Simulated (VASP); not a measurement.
## WS2: single point with HSE06

System: WS2, a slab with vacuum.

```
W S
1.0
     3.24392    0.00000    0.00000
    -1.62196    2.80931    0.00000
     0.00000    0.00000   30.83257
W S
1 2
Direct
  0.33333 0.66667 0.29190
  0.66667 0.33333 0.34179
  0.66667 0.33333 0.24201
```

This cell differs from its parent crystal: strain +2.0%.

```yaml
Program: VASP 6.6.1
Task: single point
Functional: HSE06
Potentials_or_basis: VASP PAW PBE potentials, release 64 (W_sv, S)
Cutoff: 520 eV
k_mesh: 6 × 6 × 1
Occupations: gaussian, width 0.01 eV
Spin: no spin polarisation
Dipole_correction: yes
Grid_for_exact_exchange_PRECFOCK: Normal
Further_INCAR_settings: ALGO = Normal; EDIFF = 1e-06; NBANDS = 20
Share_of_exact_exchange: 0.25
Screening_parameter: 0.2079 1/Å
```

```json
{"Largest force": "0.241 eV/Å", "Band gap on the k mesh": "1.78 eV (least direct gap 2.00 eV)"}
```

Forces in eV/Å, atoms in the order of the input:
```
W    0.000  0.000  0.000
S    0.000  0.000 -0.241
S    0.000  0.000  0.241
```

Levels at points of the mesh, in eV from the valence-band top:
| k point | band 10 | band 11 | band 12 | band 13 | band 14 | band 15 | band 16 | band 17 |
| --- | --- | --- | --- | --- | --- | --- | --- | --- |
| (0.00, 0.00, 0.00) | -2.40 | -2.25 | -2.25 | 0.00 | 3.27 | 3.27 | 3.49 | 3.49 |
| (0.50, 0.00, 0.00) | -4.14 | -2.52 | -1.95 | -1.25 | 3.05 | 3.56 | 4.66 | 5.40 |

Wall time 37 min on 1 thread of Intel(R) Xeon(R) Platinum 8259CL CPU @ 2.50GHz (Skylake/Cascade Lake), on a shared host, peak memory 0.55 GiB.

Caveat: the cell differs from its parent crystal (strain +2.0%); the PAW data sets were made with another functional, which shifts forces and pressure a little; spin-orbit coupling is left out, which moves the levels of the heavy elements.
